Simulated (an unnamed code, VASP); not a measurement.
## Two plane-wave programs on BeS

```
CELL_PARAMETERS angstrom
-0.08755 2.44413 2.44413
2.44413 -0.08755 2.44413
2.44413 2.44413 -0.08755
ATOMIC_POSITIONS crystal
Be 0.99855 0.99855 0.99855
S 0.25145 0.25145 0.25145
```

Change from the starting cell: epitaxial_111 strain +4.0%.

Alike in both runs: task single point; functional HSE06; k mesh 6 × 6 × 6; no spin polarisation.

|  | VASP | unnamed code |
| --- | --- | --- |
| version | VASP 6.6.1 | unnamed code |
| potentials or method | VASP PAW PBE potentials, release 64 (Be, S) | plane waves, PAW |
| plane-wave cutoff (eV) | 520 | 420 |
| occupations | gaussian, width 0.01 eV | fixed |
| valence electrons in the cell | 8 | 8 |

|  | VASP | unnamed code | unnamed code less VASP |
| --- | --- | --- | --- |
| gap on the k mesh at the Fermi level (eV) | 3.99 | 4.00 | +0.008 |
| pressure (GPa) | -6.3 | -6.2 | +0.11 |
| traceless stress, the component that is largest in VASP (GPa) | 2.67 | 2.67 | +0.005 |

The unnamed code's warnings: stress exchange threshold loose, stress scf threshold loose.

How long it took:

|  | VASP | unnamed code |
| --- | --- | --- |
| wall time | not given | 16 s |
| run on | 1 core | 2 threads |
| processor | AMD EPYC 7R13 (Zen 3) | AMD EPYC 7R13 (Zen 3) |
| GPUs | none | 1 NVIDIA H100 GPU |
| launch command | `mpirun -np 1 vasp_std > vasp.out` | not recorded |

Each time is that of a single run on a shared host, so it is rough. A run may also have computed things that aren't shown. The unnamed code was a development build.
